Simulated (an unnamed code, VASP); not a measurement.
# InSb in VASP and in the unnamed code

POSCAR

```
InSb
1.0
    0.0000000000      3.2391000000      3.2391000000
    3.2391000000      0.0000000000      3.2391000000
    3.2391000000      3.2391000000      0.0000000000
In Sb
1 1
Direct
    0.0000000000      0.0000000000      0.0000000000
    0.7500000000      0.7500000000      0.7500000000
```

Contents of INCAR.step1:

```
PREC = Accurate ; ENCUT = 600
ISMEAR = -1 ; SIGMA = 0.1
LREAL = False ; LASPH = True
NELM = 80 ; GGA = PE
ALGO = Normal ; EDIFF = 1E-4
LWAVE = True ; LCHARG = False
```

File INCAR.step2:

```
PREC = Accurate ; ENCUT = 600
EDIFF = 1E-6 ; ISMEAR = -1
SIGMA = 0.1 ; LREAL = False
LASPH = True ; NELM = 80
ALGO = Normal ; ISIF = 3
LWAVE = False ; LCHARG = False
METAGGA = R2SCAN ; LMIXTAU = True
IBRION = 2 ; NSW = 100
EDIFFG = -0.002 ; ISTART = 1
```

File KPOINTS:

```
Automatic mesh
0
Gamma
  10 10 10
```

Input for the unnamed code:

```yaml
crystal:
  lattice:
    - [0.0, 3.2391, 3.2391]
    - [3.2391, 0.0, 3.2391]
    - [3.2391, 3.2391, 0.0]
  atoms:
    - { symbol: In, position: [0.0, 0.0, 0.0] }
    - { symbol: Sb, position: [0.75, 0.75, 0.75] }
kpoints:
  mp_grid: { grid: [10, 10, 10] }
scf:
  occupations: { method: fermi_dirac, width: 0.1 }
hamiltonian:
  xc: r2scan
  pseudopotentials: { kind: paw }
relax:
  f_tol: 0.002
  max_steps: 80
  cell: {}
output:
  forces: true
  stress: true
```

Alike in both runs: task relaxation of cell and atoms; functional r2SCAN; k mesh 10 × 10 × 10; occupations fermi-dirac, width 0.1 eV; no spin polarisation.

|  | VASP | unnamed code |
| --- | --- | --- |
| version | VASP 6.6.1 | unnamed code |
| potentials or method | VASP PAW PBE potentials, release 64 (In_d, Sb) | PAW with the unnamed code's default frozen-core files, scalar-relativistic |
| plane-wave cutoff (eV) | 600 | 500 |
| valence electrons in the cell | 18 | 28 |

The unnamed code gave:

| Item | Value |
| --- | --- |
| relaxed volume (Å³/atom) | 35.23 |
| relaxed length of the cell vector where the two differ most in proportion (Å) | 4.636 |

Problem. What did VASP give for the same quantities?

Solution. Relaxed volume (Å³/atom): 35.24; relaxed length of the cell vector where the two differ most in proportion (Å): 4.637.

VASP's potentials were made for PBE, not for r2SCAN. VASP's potentials hold 18 valence electrons a cell and the unnamed code's 28, so a difference there can come from the potentials and not from the codes.

Spin-orbit coupling is off throughout.

Run times:

- unnamed code: 64 s of wall time on 1 thread of an Arm Neoverse V1, started by `dft run input.yaml --threads 1 --pin off --max-ram 3072MiB --backend cpu --events-out ev --progress --plain --runs-dir out`.

Each time is that of a single run on a host shared with other jobs, which can slow it. The unnamed code's time covers its whole relaxation, of 5 steps. The unnamed code was a development build. These times show the scale of the cost.
